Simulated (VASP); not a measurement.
Input of a VASP 6.6.1 run:

POSCAR

```
NiO
1.0
    0.0000000000      2.0850000000      2.0850000000
    2.0850000000      0.0000000000      2.0850000000
    2.0850000000      2.0850000000      0.0000000000
Ni O
1 1
Direct
    0.0000000000      0.0000000000      0.0000000000
    0.5000000000      0.5000000000      0.5000000000
```

Contents of INCAR.step1:

```
SYSTEM = NiO
PREC = Accurate
ENCUT = 660
ISMEAR = -1
SIGMA = 0.1
LREAL = .FALSE.
LASPH = .TRUE.
NELM = 120
NBANDS = 15
GGA = PE
ALGO = Normal
EDIFF = 1E-5
LWAVE = .TRUE.
LCHARG = .FALSE.
GGA_COMPAT = .FALSE.
```

Contents of INCAR.step2:

```
SYSTEM = NiO
PREC = Accurate
ENCUT = 660
EDIFF = 1E-6
ISMEAR = -1
SIGMA = 0.1
LREAL = .FALSE.
LASPH = .TRUE.
NELM = 120
ALGO = Normal
ISIF = 2
LWAVE = .FALSE.
LCHARG = .FALSE.
METAGGA = R2SCAN
LMIXTAU = .TRUE.
NBANDS = 15
ISTART = 1
GGA_COMPAT = .FALSE.
```

The input KPOINTS:

```
regular mesh
0
G
  3 3 3
  0 0 0
```

Potentials or basis: VASP PAW PBE potentials, release 64 (Ni, O).

Command:

```sh
$ cat potpaw_PBE.64/Ni/POTCAR potpaw_PBE.64/O/POTCAR > POTCAR
$ cp INCAR.step1 INCAR
$ mpirun -np 1 vasp_std > vasp.out
$ cp INCAR.step2 INCAR
$ mpirun -np 1 vasp_std > vasp.out
```

**Question.** Predict the band gap on the k mesh.

**Answer.** Zero (band 8 reaches 8.68 eV, above the bottom of band 9 at 6.44 eV).

**Question.** Predict the pressure.

**Answer.** -8.6 GPa.

Caveat: the k points lie up to 0.87 Å⁻¹ apart; the PAW data sets were made with another functional, which shifts forces and pressure a little; the run has no spin polarisation; semilocal functionals often make such compounds metallic where correlation or magnetic order opens a gap, which also shifts bond lengths. Spin polarisation is off, so any magnetic state and its effect on volume and gap are missing.

Run time: the r2SCAN single point behind this (2 atoms in its input) needed 36 s on one MPI rank of Intel Xeon 8259CL. The host was shared with other jobs, which can slow a run.
